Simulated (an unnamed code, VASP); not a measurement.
# PbO in VASP and in the unnamed code

```
CELL_PARAMETERS angstrom
12.44693 0.00000 0.00000
0.00000 3.59292 0.00000
0.00000 0.00000 3.74783
ATOMIC_POSITIONS crystal
Pb 0.14049 0.25000 0.17664
Pb 0.85951 0.75000 0.82336
Pb 0.35951 0.75000 0.67664
Pb 0.64049 0.25000 0.32336
O 0.81811 0.25000 0.44080
O 0.18189 0.75000 0.55920
O 0.68189 0.75000 0.94080
O 0.31811 0.25000 0.05920
```

Alike in both runs: functional PBE; k mesh 2 × 4 × 4; occupations gaussian, width 0.1 eV; no spin polarisation.

The unnamed code relaxed the structure, and its values are those at the end. VASP's run is a single point on that final structure, the one shown.

|  | VASP | unnamed code |
| --- | --- | --- |
| version | VASP 6.6.1 | unnamed code |
| potentials or method | VASP PAW PBE potentials, release 64 (Pb_d, O) | scalar-relativistic, plane waves, PAW |
| plane-wave cutoff (eV) | 520 | 420 |
| valence electrons in the cell | 80 | 80 |

```csv
,VASP,unnamed code,unnamed code less VASP
gap on the k mesh at the Fermi level (eV),2.14,2.14,+0.003
least direct gap on the mesh (eV),2.39,2.39,-0.002
pressure (GPa),0.2,0.1,-0.04
rms of the force components (eV/Å),0.017,0.005,-0.0118
```

With one functional, cell and mesh, what is left measures potentials, basis and numerics.

The k mesh is coarse, so the values compare programs but aren't converged. Neither program's run includes spin-orbit coupling.

How long it took:

|  | VASP | unnamed code |
| --- | --- | --- |
| wall time | not given | 200 s |
| run on | 1 core | 1 thread |
| processor | Intel Xeon Platinum 8259CL (Skylake/Cascade Lake) | Arm Neoverse V1 |
| launch command | `mpirun -np 1 vasp_std > vasp.out` | `dft run input.yaml --threads 1 --pin off --max-ram 2560MiB --backend cpu --events-out ev --progress --plain --runs-dir out` |

Each time is that of a single run on a host shared with other jobs, which can slow it. The unnamed code's time covers its whole relaxation, of 16 steps. The unnamed code was a development build. These times show the scale of the cost.
